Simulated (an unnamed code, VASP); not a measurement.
## InGaO in VASP and in the unnamed code

```
In Ga O
1.0
     4.78416    0.00000    0.00000
    -2.39208    4.14320    0.00000
     0.00000    0.00000    8.74487
In Ga O
2 2 2
Direct
  0.00000 0.00000 0.68692
  0.00000 0.00000 0.31308
  0.33333 0.66667 0.50000
  0.66667 0.33333 0.50000
  0.00000 0.00000 0.92267
  0.00000 0.00000 0.07733
```

Alike in both runs: functional PBE; k mesh 3 × 3 × 2; occupations gaussian, width 0.15 eV; no spin polarisation.

The unnamed code relaxed the structure, and its values are those at the end. VASP's run is a single point on that final structure, the one shown.

|  | VASP | unnamed code |
| --- | --- | --- |
| version | VASP 6.6.1 | unnamed code |
| potentials or method | VASP PAW PBE potentials, release 64 (In_d, Ga_d, O_h) | scalar-relativistic, plane waves, PAW |
| plane-wave cutoff (eV) | 1340 | 420 |
| valence electrons in the cell | 64 | 64 |

The unnamed code gave:

| Property | Result |
| --- | --- |
| gap on the k mesh at the Fermi level (eV) | none |
| pressure (GPa) | 0.4 |
| rms of the force components (eV/Å) | 0.012 |

**Question.** Estimate VASP's values.

**Answer.** gap on the k mesh at the Fermi level (eV): none; pressure (GPa): 0.4; rms of the force components (eV/Å): 0.024.

A gap of «none» marks a metal or a gap that the smearing closes.

The k mesh is coarse, so the values compare programs but aren't converged.

Cost of the runs:

- unnamed code: 100 s of wall time on 1 thread of an Intel Xeon at 2.5 GHz (Skylake/Cascade Lake), started by `dft run input.yaml --threads 1 --pin off --max-ram 2560MiB --backend cpu --events-out ev --progress --plain --runs-dir out`.

Each time is that of a single run on a shared host, so it is rough. The unnamed code's time covers its whole relaxation, of 12 steps. The unnamed code was a development build. These times show the scale of the cost.
